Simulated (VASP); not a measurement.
Wanted: the native input for a VASP 6.6.1 run.

| Quantity | Value |
| --- | --- |
| Task | single point |
| Functional | PBE |
| Potentials or basis | VASP PAW PBE potentials, release 64 (K_sv, Be, Cl) |
| Cutoff | 520 eV |
| k mesh | 8 × 8 × 8 |
| Occupations | gaussian, width 0.1 eV |
| Spin | no spin polarisation |
| Dipole correction | no |
| Further INCAR settings | ALGO = Normal; EDIFF = 1e-06; NBANDS = 40 |

The structure of K4BeCl3 lies in POSCAR:

```
K4BeCl3
1.0
   -3.9131507041      3.9131507041      3.9131507041
    3.9131507041     -3.9131507041      3.9131507041
    3.9131507041      3.9131507041     -3.9131507041
K Be Cl
4 1 3
Direct
    0.5000000000      0.5000000000      0.5000000000
    0.0000000000      0.0000000000      0.5000000000
    0.0000000000      0.5000000000      0.0000000000
    0.5000000000      0.0000000000      0.0000000000
    0.0000000000      0.0000000000      0.0000000000
    0.0000000000      0.5000000000      0.5000000000
    0.5000000000      0.0000000000      0.5000000000
    0.5000000000      0.5000000000      0.0000000000
```

The cell was generated, and may not be a known phase.

These files were run (other wordings do the same):

INCAR

```
PREC     = Accurate       # precision mode
ENCUT    = 520            # plane-wave cutoff, eV
EDIFF    = 1E-6           # SCF threshold, eV
ISMEAR   = 0              # smearing method
SIGMA    = 0.1            # smearing width, eV
LREAL    = F              # projectors in reciprocal space
LASPH    = T              # aspherical terms in the spheres
NELM     = 80             # most SCF steps
ALGO     = Normal         # electronic algorithm
ISIF     = 2              # what is computed and relaxed
LWAVE    = F              # write WAVECAR
LCHARG   = T              # write CHGCAR
GGA      = PE             # functional
LELF     = T              # ELF
LVHAR    = T            
NBANDS   = 40             # bands
```

KPOINTS

```
regular mesh
0
Gamma
  8 8 8
```

Potentials or basis: VASP PAW PBE potentials, release 64 (K_sv, Be, Cl).

Launch:

```console
$ cat potpaw_PBE.64/K_sv/POTCAR potpaw_PBE.64/Be/POTCAR potpaw_PBE.64/Cl/POTCAR > POTCAR
$ mpirun -np 1 vasp_std > vasp.out
```

Results of the run:

- Pressure: 0.0 GPa
- Band gap on the k mesh: zero (an odd number of electrons rules out a gap without spin polarisation)

Wall time 3.7 min on 1 thread of Intel(R) Xeon(R) Platinum 8559C (Emerald Rapids) (shared host), peak memory 0.48 GiB.
